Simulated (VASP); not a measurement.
# AlAs (F-43m) in VASP: further runs, part 2 of 2

VASP 6.6.1. The steps go on from the part before.

## Step 3: Single point, RPBE

This run uses another cell than the first one, of 22.67 Å³/atom, 1.064 times its volume.

Contents of INCAR:

```
PREC     = Accurate       # precision mode
ENCUT    = 500            # plane-wave cutoff, eV
EDIFF    = 1E-6           # SCF threshold, eV
ISMEAR   = 0              # smearing method
SIGMA    = 0.05           # smearing width, eV
LREAL    = F              # projectors in reciprocal space
LASPH    = T              # aspherical terms in the spheres
NELM     = 120            # most SCF steps
ALGO     = Normal         # electronic algorithm
ISIF     = 2              # what is computed and relaxed
LWAVE    = F              # write WAVECAR
LCHARG   = T              # write CHGCAR
GGA      = RP             # functional
LELF     = T              # ELF
LVHAR    = T            
NBANDS   = 11             # bands
GGA_COMPAT= F
```

Contents of KPOINTS:

```
Automatic mesh
0
Gamma
  8 8 8
```

Contents of POSCAR:

```
AlAs
1.0
    4.0027900700      0.0000000000      0.0000000000
    2.0013950350      3.4665178866      0.0000000000
    2.0013950350      1.1555059622      3.2682644063
As Al
1 1
Direct
    0.7500000000      0.7500000000      0.7500000000
    0.0000000000      0.0000000000      0.0000000000
```

Potentials or basis: VASP PAW PBE potentials, release 64 (As, Al).

Started as:

```console
> cat potpaw_PBE.64/As/POTCAR potpaw_PBE.64/Al/POTCAR > POTCAR
> mpirun -np 1 vasp_std > vasp.out
```

OUTCAR:

```text
PREC = Accurate
   ENCUT = 500
   EDIFF = 1E-6
   ISMEAR = 0
   LREAL = F
   LASPH = T
   NELM = 120
   ISIF = 2
   GGA = RP

 ion  position               nearest neighbor table
   1  0.750  0.750  0.750-   2 2.45   2 2.45   2 2.45   2 2.45
   2  0.000  0.000  0.000-   1 2.45   1 2.45   1 2.45   1 2.45

  LATTYP: Found a face centered cubic cell.
 ALAT       =     5.6608000043

  Lattice vectors:

 A1 = (   4.0027900700,   0.0000000000,   0.0000000000)
 A2 = (   2.0013950350,   3.4665178866,   0.0000000000)
 A3 = (   2.0013950350,   1.1555059622,   3.2682644063)

Analysis of symmetry for initial positions (statically):
=====================================================================
 Subroutine PRICEL returns:
 Original cell was already a primitive cell.

 Routine SETGRP: Setting up the symmetry group for a
 face centered cubic supercell.

 Subroutine GETGRP returns: Found 24 space group operations
 (whereof 24 operations were pure point group operations)
 out of a pool of 48 trial point group operations.

The static configuration has the point symmetry T_d .

Analysis of symmetry for dynamics (positions and initial velocities):
=====================================================================
 Subroutine PRICEL returns:
 Original cell was already a primitive cell.

 Routine SETGRP: Setting up the symmetry group for a
 face centered cubic supercell.

 Subroutine GETGRP returns: Found 24 space group operations
 (whereof 24 operations were pure point group operations)
 out of a pool of 48 trial point group operations.

The dynamic configuration has the point symmetry T_d .

 Subroutine INISYM returns: Found 24 space group operations
 (whereof 24 operations are pure point group operations),
 and found     1 'primitive' translations

----------------------------------------------------------------------------------------

                                     Primitive cell

  volume of cell :      45.3496

[... 111 lines left out ...]
  Thomas-Fermi vector in A             =   2.043199
   LORBIT       =      0    0 simple, 1 ext, 2 COOP (PROOUT), +10 PAW based schemes
   GGA     = RP    functional components
   LHFCALC =     F    Hartree Fock is set to
   AEXX    =    0.0000 exact exchange contribution
   IVDW    =     0    specifies the selected vdW correction
   LEPSILON=     F    determine dielectric tensor
   LRPA    =     F    only Hartree local field effects (RPA)
 non-spin polarized calculation
 Gauss-broadening in eV      SIGMA  =   0.05
  energy-cutoff  :      500.00
  volume of cell :       45.35
 maximum number of plane-waves:      1174
 NGX is ok and might be reduce to    30
   NGX = 15   NGY = 15   NGZ = 15

 number of electron       8.0000000 magnetization

 Free energy of the ion-electron system (eV)
  ---------------------------------------------------
  ext. energy  EPLUGINS =         0.00000000
  ---------------------------------------------------
  free energy    TOTEN  =        -8.78639855 eV

  energy without entropy =       -8.78639855  energy(sigma->0) =       -8.78639855

 E-fermi :   4.1837     XC(G=0):  -8.9208

 val. band max:        3.9759576933   @ k =   0.0000   0.0000   0.0000
 cond. band min:       5.4892348195   @ k =   0.5000   0.5000   0.0000
 fundamental gap:      1.5132771262
 Fermi energy:         4.1836531736

 k-point     1 :       0.0000    0.0000    0.0000
  band No.  band energies     occupation
      1      -7.8529      2.00000
      2       3.9760      2.00000
      3       3.9760      2.00000
      4       3.9760      2.00000
      5       6.1700      0.00000
      6       8.2921      0.00000
      7       8.2921      0.00000
      8       8.2921      0.00000
      9      12.9637      0.00000
     10      12.9637      0.00000
     11      13.0576      0.00000
[... 309 lines left out ...]
 k-point    24 :      -0.3750    0.2500    0.1250
  band No.  band energies     occupation
      1      -6.1698      2.00000
      2      -1.2530      2.00000
      3       1.3095      2.00000
      4       2.4428      2.00000
      5       7.7083      0.00000
      6       8.2866      0.00000
      7      10.6949      0.00000
      8      11.6801      0.00000
      9      12.3969      0.00000
     10      15.0462      0.00000
     11      16.3730      0.00000

 [... further k-points ...]
[... 5 lines left out ...]
  --------------------------------------------------------------------------------------
  -------------------------------------------------------------------------------------
  Total        1.2088625      1.2088625      1.2088625     -0.0000000     -0.0000000      0.0000000
  in kB       42.7084716     42.7084716     42.7084716     -0.0000000     -0.0000000      0.0000000
  external PRESSURE =      42.7084716 kB  Pullay stress =       0.0000000 kB

 VOLUME and BASIS-vectors are now :
 -----------------------------------------------------------------------------
  energy-cutoff  :      500.00
  volume of cell :       45.35
      direct lattice vectors                 reciprocal lattice vectors
     4.002790070  0.000000000  0.000000000     0.249825742 -0.144236959 -0.101990932
     2.001395035  3.466517887  0.000000000     0.000000000  0.288473919 -0.101990932
     2.001395035  1.155505962  3.268264406     0.000000000  0.000000000  0.305972796

 POSITION                                       TOTAL-FORCE (eV/Angst)
 -----------------------------------------------------------------------------------
      6.00419      3.46652      2.45120        -0.000000     -0.000000     -0.000000
      0.00000      0.00000      0.00000         0.000000      0.000000      0.000000
 -----------------------------------------------------------------------------------
    total drift:                                0.000000      0.000000     -0.000000

  FREE ENERGIE OF THE ION-ELECTRON SYSTEM (eV)
  ---------------------------------------------------
  free  energy   TOTEN  =        -8.7863985545 eV

  energy  without entropy=       -8.7863985545  energy(sigma->0) =       -8.78639855
```

OSZICAR:

```text
N       E                     dE             d eps       ncg     rms          rms(c)
DAV:   1     0.144079362369E+02    0.14408E+02   -0.28330E+03   638   0.522E+02
DAV:   2    -0.786973729096E+01   -0.22278E+02   -0.20917E+02   810   0.880E+01
DAV:   3    -0.895144655701E+01   -0.10817E+01   -0.10792E+01   800   0.188E+01
DAV:   4    -0.896045772202E+01   -0.90112E-02   -0.90103E-02   748   0.208E+00
DAV:   5    -0.896063133421E+01   -0.17361E-03   -0.17361E-03   770   0.282E-01    0.350E+00
DAV:   6    -0.880271328789E+01    0.15792E+00   -0.29583E-01   692   0.200E+00    0.204E+00
DAV:   7    -0.878219923110E+01    0.20514E-01   -0.16392E-01   728   0.164E+00    0.708E-01
DAV:   8    -0.878577509829E+01   -0.35759E-02   -0.13080E-02   680   0.560E-01    0.129E-01
DAV:   9    -0.878606771064E+01   -0.29261E-03   -0.40832E-04   798   0.120E-01    0.810E-02
DAV:  10    -0.878639067110E+01   -0.32296E-03   -0.61764E-04   677   0.132E-01    0.181E-02
DAV:  11    -0.878639711954E+01   -0.64484E-05   -0.49039E-05   776   0.291E-02    0.109E-02
DAV:  12    -0.878639823978E+01   -0.11202E-05   -0.56445E-06   695   0.133E-02    0.413E-03
DAV:  13    -0.878639855452E+01   -0.31475E-06   -0.18798E-06   755   0.665E-03
   1 F= -.87863986E+01 E0= -.87863986E+01  d E =-.530276E-11
```

Wall time 37 s (1 thread of AMD EPYC 7R13, shared host); peak memory 0.14 GiB.

Results:

| Item | Value |
| --- | --- |
| Free energy | -8.7864 eV |
| Pressure | 4.3 GPa |
| Band gap on the k mesh | 1.51 eV, indirect (least direct gap 2.19 eV) |

Caveat: the PAW data sets were made with another functional, which shifts forces and pressure a little. A k mesh can miss the band edges.
